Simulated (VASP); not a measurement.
# CdAg3 (I4/mmm) in VASP: a series of runs, part 2 of 2

VASP 6.6.1. The steps go on from the part before.

## Step 3: Single point, LDA

INCAR reads:

```
PREC     = Accurate       # precision mode
ENCUT    = 500            # plane-wave cutoff, eV
EDIFF    = 1E-6           # SCF threshold, eV
ISMEAR   = -1             # smearing method
SIGMA    = 0.15           # smearing width, eV
LREAL    = False          # projectors in reciprocal space
LASPH    = True           # aspherical terms in the spheres
NELM     = 120            # most SCF steps
ALGO     = Normal         # electronic algorithm
ISIF     = 2              # what is computed and relaxed
LWAVE    = False          # write WAVECAR
LCHARG   = False          # write CHGCAR
GGA      = CA             # functional
NBANDS   = 30             # bands
GGA_COMPAT= False
```

KPOINTS reads:

```
Automatic mesh
0
Gamma
  8 8 8
```

POSCAR reads:

```
CdAg3
1.0
    5.1038550000      0.0000000000      0.0000000000
    1.7234764627      4.8040571129      0.0000000000
   -3.4136657912     -2.4020285986      2.9370870499
Cd Ag
1 3
Direct
    0.0000000000      0.0000000000      0.0000000000
    0.7500000000      0.2500000000      0.5000000000
    0.2500000000      0.7500000000      0.5000000000
    0.5000000000      0.5000000000      0.0000000000
```

Potentials or basis: VASP PAW LDA potentials, release 64 (Cd, Ag).

Command:

```
$ cat potpaw_LDA.64/Cd/POTCAR potpaw_LDA.64/Ag/POTCAR > POTCAR
$ mpirun -np 1 vasp_std > vasp.out
```

OUTCAR:

```text
PREC = Accurate
   ENCUT = 500
   EDIFF = 1E-6
   ISMEAR = -1
   LREAL = False
   LASPH = True
   NELM = 120
   ISIF = 2
   GGA = CA

 ion  position               nearest neighbor table
   1  0.000  0.000  0.000-   4 2.94   4 2.94   4 2.94   4 2.94   3 2.94   2 2.94   2 2.94   3 2.94
                             3 2.94   2 2.94   3 2.94   2 2.94
   2  0.750  0.250  0.500-   3 2.94   3 2.94   3 2.94   3 2.94   1 2.94   4 2.94   4 2.94   1 2.94
                             1 2.94   4 2.94   4 2.94   1 2.94
   3  0.250  0.750  0.500-   2 2.94   2 2.94   2 2.94   2 2.94   4 2.94   1 2.94   1 2.94   4 2.94
                             4 2.94   1 2.94   4 2.94   1 2.94
   4  0.500  0.500  0.000-   1 2.94   1 2.94   1 2.94   1 2.94   2 2.94   3 2.94   3 2.94   2 2.94
                             2 2.94   3 2.94   3 2.94   2 2.94

  LATTYP: Found a body centered tetragonal cell.
 ALAT       =     4.1536684134
 C/A-ratio  =     2.0098230919

  Lattice vectors:

 A1 = (   5.1038550000,   0.0000000000,   0.0000000000)
 A2 = (   1.7234764627,   4.8040571129,   0.0000000000)
 A3 = (  -3.4136657912,  -2.4020285986,   2.9370870499)

Analysis of symmetry for initial positions (statically):
=====================================================================
 Subroutine PRICEL returns:
 Original cell was already a primitive cell.

 Routine SETGRP: Setting up the symmetry group for a
 body centered tetragonal supercell.

 Subroutine GETGRP returns: Found 16 space group operations
 (whereof 16 operations were pure point group operations)
 out of a pool of 16 trial point group operations.

The static configuration has the point symmetry D_4h.

Analysis of symmetry for dynamics (positions and initial velocities):
=====================================================================
 Subroutine PRICEL returns:
 Original cell was already a primitive cell.

 Routine SETGRP: Setting up the symmetry group for a
 body centered tetragonal supercell.

 Subroutine GETGRP returns: Found 16 space group operations
 (whereof 16 operations were pure point group operations)
 out of a pool of 16 trial point group operations.

The dynamic configuration has the point symmetry D_4h.

 Subroutine INISYM returns: Found 16 space group operations
 (whereof 16 operations are pure point group operations),
 and found     1 'primitive' translations

----------------------------------------------------------------------------------------

                                     Primitive cell

  volume of cell :      72.0151

  direct lattice vectors                    reciprocal lattice vectors
     5.103855000  0.000000000  0.000000000     0.195930331 -0.070290862  0.170236701
     1.723476463  4.804057113  0.000000000     0.000000000  0.208157392  0.170236701
    -3.413665791 -2.402028599  2.937087050     0.000000000  0.000000000  0.340473395

  length of vectors
     5.103855000  5.103855000  5.103855000     0.268905251  0.268905251  0.340473395

  position of ions in fractional coordinates (direct lattice)
     0.000000000  0.000000000  0.000000000
     0.750000000  0.250000000  0.500000000
     0.250000000  0.750000000  0.500000000
     0.500000000  0.500000000  0.000000000

  ion indices of the primitive-cell ions
   primitive index   ion index
                 1           1
[... 27 lines left out ...]

 Found     59 irreducible k-points:

 Following reciprocal coordinates:
            Coordinates               Weight
  0.000000  0.000000  0.000000      1.000000
  0.125000  0.000000  0.000000      8.000000
  0.250000  0.000000  0.000000      8.000000
  0.375000  0.000000  0.000000      8.000000
  0.500000  0.000000  0.000000      4.000000
  0.125000  0.125000  0.000000      8.000000
[... 16 lines left out ...]
  0.250000  0.125000  0.125000     16.000000
  0.375000  0.125000  0.125000      8.000000
 [... further k-points ...]
   k-points           NKPTS =     59   k-points in BZ     NKDIM =     59   number of bands    NBANDS=     30
   number of dos      NEDOS =    301   number of ions     NIONS =      4
   total plane-waves  NPLWV =  64000
   dimension x,y,z NGX =    40 NGY =   40 NGZ =   40
   dimension x,y,z NGXF=    80 NGYF=   80 NGZF=   80
   ions per type =               1   3
   NGX,Y,Z   is equivalent  to a cutoff of  13.03, 13.03, 13.03 a.u.
   NGXF,Y,Z  is equivalent  to a cutoff of  26.06, 26.06, 26.06 a.u.
 SYSTEM =  unknown system
   PREC   = accura    normal or accurate (medium, high low for compatibility)
   ISTART =      0    job   : 0-new  1-cont  2-samecut
   ICHARG =      2    charge: 1-file 2-atom 10-const
   ISPIN  =      1    spin polarized calculation?
   LNONCOLLINEAR =      F non collinear calculations
   LSORBIT =      F    spin-orbit coupling
   LASPH  =      T    aspherical Exc in radial PAW
   ENCUT  =  500.0 eV  36.75 Ry    6.06 a.u.   9.31  9.31  9.31*2*pi/ulx,y,z
   NELM   =    120;   NELMIN=  2; NELMDL= -5     # of ELM steps
   EDIFF  = 0.1E-05   stopping-criterion for ELM
   LREAL  =      F    real-space projection
   EDIFFG = 0.1E-04   stopping-criterion for IOM
   NSW    =      0    number of steps for IOM
   IBRION =     -1    ionic relax: 0-MD 1-quasi-New 2-CG
   NFREE  =      0    steps in history (QN), initial steepest desc. (CG)
   ISIF   =      2    stress and relaxation
   ISYM   =      2    0-nonsym 1-usesym 2-fastsym
   POTIM  = 0.5000    time-step for ionic-motion
   TEBEG  =    0.0;   TEEND  =   0.0 temperature during run
   PSTRESS=    0.0 pullay stress
   NELECT =      45.0000    total number of electrons
   NUPDOWN=      -1.0000    fix difference up-down
   EMIN   =  10.00;   EMAX   =-10.00  energy-range for DOS
   EFERMI =   0.00;   METHOD = LEGACY
   ISMEAR =    -1;   SIGMA  =   0.15  broadening in eV -4-tet -1-fermi 0-gaus
   EFERMI_NEDOS =   21; number of points for ismear=-14 and -15
   IALGO  =     38    algorithm
   IMIX   =      4    mixing-type and parameters
     AMIX     =   0.40;   BMIX     =  1.00
     AMIX_MAG =   1.60;   BMIX_MAG =  1.00
  volume/ion in A,a.u.               =      18.00       121.50
  Fermi-wavevector in a.u.,A,eV,Ry     =   1.399602  2.644864 26.652260  1.958886
  Thomas-Fermi vector in A             =   2.522645
   LORBIT       =      0    0 simple, 1 ext, 2 COOP (PROOUT), +10 PAW based schemes
   GGA     = CA    functional components
   LHFCALC =     F    Hartree Fock is set to
   AEXX    =    0.0000 exact exchange contribution
   IVDW    =     0    specifies the selected vdW correction
   LEPSILON=     F    determine dielectric tensor
   LRPA    =     F    only Hartree local field effects (RPA)
 non-spin polarized calculation
  energy-cutoff  :      500.00
  volume of cell :       72.02
 maximum number of plane-waves:      1847
 NGX is ok and might be reduce to    40

 number of electron      45.0000006 magnetization

 Free energy of the ion-electron system (eV)
  ---------------------------------------------------
  ext. energy  EPLUGINS =         0.00000000
  ---------------------------------------------------
  free energy    TOTEN  =       -13.02086341 eV

  energy without entropy =      -12.93262637  energy(sigma->0) =      -12.97674489

 E-fermi :   6.6603     XC(G=0): -12.3000

 val. band max:        6.6013797637   @ k =  -0.2500   0.2500   0.1250
 cond. band min:       6.6605412058   @ k =   0.2500   0.2500   0.0000
 fundamental gap:      0.0591614420
 Fermi energy:         6.6603341116

 k-point     1 :       0.0000    0.0000    0.0000
  band No.  band energies     occupation
      1      -2.2175      2.00000
      2      -2.2067      2.00000
      3      -2.1981      2.00000
      4      -2.0766      2.00000
      5      -2.0766      2.00000
      6      -1.6323      2.00000
[... 781 lines left out ...]
     29      17.3508      0.00000
     30      17.6178      0.00000

 [... further k-points ...]

------------------------ aborting loop because EDIFF is reached ----------------------------------------

  FORCE on cell =-STRESS in cart. coord.  units (eV):
  Direction    XX          YY          ZZ          XY          YZ          ZX
  --------------------------------------------------------------------------------------
  -------------------------------------------------------------------------------------
  Total       -3.4567550     -3.3876046     -3.3197895     -0.0963757      0.0000000      0.0000001
  in kB      -76.9052295    -75.3667847    -73.8580481     -2.1441479      0.0000011      0.0000015
  external PRESSURE =     -75.3766874 kB  Pullay stress =       0.0000000 kB

 VOLUME and BASIS-vectors are now :
 -----------------------------------------------------------------------------
  energy-cutoff  :      500.00
  volume of cell :       72.02
      direct lattice vectors                 reciprocal lattice vectors
     5.103855000  0.000000000  0.000000000     0.195930331 -0.070290862  0.170236701
     1.723476463  4.804057113  0.000000000     0.000000000  0.208157392  0.170236701
    -3.413665791 -2.402028599  2.937087050     0.000000000  0.000000000  0.340473395

 POSITION                                       TOTAL-FORCE (eV/Angst)
 -----------------------------------------------------------------------------------
      0.00000      0.00000      0.00000        -0.000000      0.000000      0.000000
      2.55193     -0.00000      1.46854        -0.000000      0.000000      0.000000
      0.86174      2.40203      1.46854         0.000000     -0.000000     -0.000000
      3.41367      2.40203      0.00000        -0.000000      0.000000      0.000000
 -----------------------------------------------------------------------------------
    total drift:                                0.000000      0.000000     -0.000000

  FREE ENERGIE OF THE ION-ELECTRON SYSTEM (eV)
  ---------------------------------------------------
  free  energy   TOTEN  =       -13.0208634055 eV

  energy  without entropy=      -12.9326263697  energy(sigma->0) =      -12.97674489
```

Wall time 95 s (1 thread of Intel Xeon 8481C, shared host); peak memory 0.26 GiB.

What came out:

* Free energy: -13.0209 eV
* Pressure: -7.5 GPa
* Band gap on the k mesh: zero (an odd number of electrons rules out a gap without spin polarisation)

Stress tensor (GPa, compression positive):
```
-7.69 -0.21  0.00
-0.21 -7.54  0.00
 0.00  0.00 -7.39
```

Caveat: the cell stands under tension.

The gap in the log of VASP goes by the Fermi energy; the results here count the filled bands.